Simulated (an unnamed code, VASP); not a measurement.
One calculation of Zr, two programs

INCAR

```
SYSTEM = Zr
  PREC = Accurate
  ENCUT = 520
  EDIFF = 1E-6
  ISMEAR = -1
  SIGMA = 0.08
  LREAL = .False.
  LASPH = .True.
  NELM = 60
  ALGO = Normal
  ISIF = 2
  LWAVE = .False.
  LCHARG = .True.
  GGA = PE
  LELF = .True.
  LVHAR = .True.
  NBANDS = 19
```

File KPOINTS:

```
regular mesh
0
Gamma
  15 15 8
  0 0 0
```

Contents of POSCAR:

```
Zr
1.0
    1.6155496476     -2.7982140716      0.0000000000
    1.6155496475      2.7982140717      0.0000000000
    0.0000000000      0.0000000000      5.1751358144
Zr
2
Direct
    0.6666666670      0.3333333330      0.2500000000
    0.3333333330      0.6666666670      0.7500000000
```

Input for the unnamed code:

```yaml
crystal:
  lattice:
    - [1.6155496476, -2.7982140716, 0.0]
    - [1.6155496475, 2.7982140717, 0.0]
    - [0.0, 0.0, 5.1751358144]
  atoms:
    - { symbol: Zr, position: [0.666666667, 0.333333333, 0.25] }
    - { symbol: Zr, position: [0.333333333, 0.666666667, 0.75] }
kpoints:
  mp_grid: { grid: [15, 15, 8] }
scf:
  occupations: { method: fermi_dirac, width: 0.08 }
hamiltonian:
  xc: pbe
  pseudopotentials: { kind: all_electron, lapw: { basis_error: 0.001 } }
output:
  forces: true
  stress: true
  eigenvalues: true
```

Alike in both runs: task single point; functional PBE; k mesh 15 × 15 × 8; occupations fermi-dirac, width 0.08 eV; no spin polarisation.

|  | VASP | unnamed code |
| --- | --- | --- |
| version | VASP 6.6.1 | unnamed code |
| potentials or method | VASP PAW PBE potentials, release 64 (Zr_sv), cutoff 520 eV | all-electron LAPW, scalar-relativistic |

```tsv
	VASP	unnamed code	unnamed code less VASP
pressure (GPa)	0.0	0.0	-0.01
```

The unnamed code ran all-electron here, and VASP with PAW potentials.

Time and hardware:

- unnamed code: 21 s of wall time on 1 thread of an Intel Xeon Platinum 8488C (Sapphire Rapids), started by `dft run input.yaml --threads 1 --pin off --max-ram 3584MiB --backend cpu --events-out ev --progress --plain --runs-dir out`.

Each run was timed once on a shared host, so it is rough. A time includes anything else that the run computed. The unnamed code was a development build. These times show the scale of the cost.
